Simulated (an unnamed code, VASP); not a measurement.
# One calculation of WS2, two programs

```xyz
6
Lattice="3.1800 0.0000 0.0000 -1.5900 2.7540 0.0000 0.0000 0.0000 12.5000" Properties=species:S:1:pos:R:3 pbc="T T T"
W     1.5900    0.9180    9.3750
W     0.0000    1.8360    3.1250
S     1.5900    0.9180    4.6875
S     0.0000    1.8360   10.9375
S     1.5900    0.9180    1.5625
S     0.0000    1.8360    7.8125
```

Alike in both runs: functional PBE; k mesh 10 × 10 × 3; occupations fermi-dirac, width 0.05 eV; no spin polarisation; Hubbard terms W d U = 1.0 eV.

```csv
,VASP,unnamed code
version,VASP 6.6.1,unnamed code
potentials or method,"VASP PAW PBE potentials, release 64 (W_sv, S)",unnamed-code PAW
plane-wave cutoff (eV),520,420
valence electrons in the cell,52,52
task,single point,band structure
```

VASP gave:

```
gap on the k mesh at the Fermi level (eV)                     : 1.14
least direct gap on the mesh (eV)                             : 2.08
pressure (GPa)                                                : 3.0
traceless stress, the component that is largest in VASP (GPa) : 1.28
rms of the force components (eV/Å)                            : 0.104
```

**Question.** What did the unnamed code give for the same quantities?

**Answer.** gap on the k mesh at the Fermi level (eV): 1.14; least direct gap on the mesh (eV): 2.05; pressure (GPa): 2.3; traceless stress, the component that is largest in VASP (GPa): 1.21; rms of the force components (eV/Å): 0.063.

The programs project onto different local orbitals, so the same U acts differently, and such runs can settle in different states. Atom by atom the forces differ by 0.041 eV/Å (rms over components).

Spin-orbit coupling is off throughout. Noted on the unnamed code's run: the k mesh misses the band edges, so the gap on the mesh is wider than the one along the path.

Cost of the runs:

- unnamed code: 12 s of wall time on 2 threads of an Arm Neoverse V2, started by `dft run input.yaml --threads 2 --pin off --max-ram 5632MiB --backend cpu --events-out ev --progress --plain --runs-dir out`.

Each time is that of a single run on a shared host, so it is rough. A run may also have computed things that aren't shown. The unnamed code was a development build. These times show the scale of the cost.
